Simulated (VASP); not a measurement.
# TiAl3: single point with PBE

Crystal: TiAl3.

```
Ti Al
1.0
    -1.92258    1.92258    4.31030
     1.92258   -1.92258    4.31030
     1.92258    1.92258   -4.31030
Ti Al
1 3
Direct
  0.00000 0.00000 0.00000
  0.50000 0.50000 0.00000
  0.75000 0.25000 0.50000
  0.25000 0.75000 0.50000
```

```yaml
Program: VASP 6.6.1
Task: single point
Functional: PBE
Potentials_or_basis: VASP PAW PBE potentials, release 64 (Ti_sv, Al)
Cutoff: 520 eV
k_mesh: 14 × 14 × 14
Occupations: gaussian, width 0.1 eV
Spin: no spin polarisation
```

```
Pressure               : 0.0 GPa
Band gap on the k mesh : zero (an odd number of electrons rules out a gap without spin polarisation)
```

Levels at points of the mesh, in eV from the Fermi level:
| k point | band 8 | band 9 | band 10 | band 11 | band 12 | band 13 | band 14 | band 15 |
| --- | --- | --- | --- | --- | --- | --- | --- | --- |
| (0.00, 0.00, 0.00) | -1.38 | -1.22 | -1.22 | 0.82 | 1.71 | 1.71 | 2.23 | 2.35 |
| (0.50, 0.00, 0.00) | -2.97 | -1.05 | -0.26 | 0.50 | 1.77 | 2.06 | 2.67 | 3.13 |
| (0.50, 0.50, 0.00) | -3.73 | -2.70 | -2.20 | -0.98 | 1.73 | 1.91 | 2.66 | 2.78 |
| (0.50, 0.50, 0.50) | -0.93 | -0.93 | -0.23 | 0.70 | 0.70 | 0.93 | 3.04 | 4.61 |

Run time: 13 min on 1 thread of AMD EPYC 7R13 Processor (Zen 3), with other jobs on the host, peak memory 0.4 GiB.
